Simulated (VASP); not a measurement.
Write the native input for VASP 6.6.1 that does the following.

```yaml
Task: single point
Functional: PBE
Potentials_or_basis: VASP PAW PBE potentials, release 64 (Ce, O)
Cutoff: 600 eV
k_mesh: 6 × 6 × 6
Occupations: gaussian, width 0.05 eV
Spin: collinear spin, ferromagnetic start
Starting_moments: "[1.3, 0.0, 0.0] μB"
Dipole_correction: no
Further_INCAR_settings: ALGO = Normal; EDIFF = 1e-06; NBANDS = 23
```

The structure of CeO2 lies in POSCAR:

```
CeO2
1.0
    0.0000000000      2.7304205529      2.7304205529
    2.7304205529      0.0000000000      2.7304205529
    2.7304205529      2.7304205529      0.0000000000
Ce O
1 2
Direct
    0.0000000000      0.0000000000      0.0000000000
    0.2500000000      0.2500000000      0.2500000000
    0.7500000000      0.7500000000      0.7500000000
```

One way to write it, as run:

INCAR

```
ALGO = Normal
EDIFF = 1E-6
ENCUT = 600
GGA = PE
GGA_COMPAT = F
ISIF = 2
ISMEAR = 0
ISPIN = 2
LASPH = T
LCHARG = T
LELF = T
LMAXMIX = 6
LORBIT = 11
LREAL = F
LVHAR = T
LWAVE = F
MAGMOM = 1.3 0 0
NBANDS = 23
NELM = 200
PREC = Accurate
SIGMA = 0.05
```

KPOINTS

```
k-points
0
Gamma
  6 6 6
```

Potentials or basis: VASP PAW PBE potentials, release 64 (Ce, O).

Launch:

```bash
$ cat potpaw_PBE.64/Ce/POTCAR potpaw_PBE.64/O/POTCAR > POTCAR
$ mpirun -np 1 vasp_std > vasp.out
```

Results of the run:

- Pressure: 0.3 GPa
- Band gap on the k mesh: 1.98 eV (least direct gap 2.05 eV)
- Net moment: 0.00 μB per cell
- Valence electrons inside the program's atomic spheres: Ce 9.63; O 5.00

Caveat: the magnetic or orbital state may not be the lowest; the moments typed at the start vanished in this run; spin-orbit coupling is left out, which moves the levels of the heavy elements.

Wall time 55 s on 1 thread of Intel Xeon 8481C, on a shared host, peak memory 0.23 GiB.
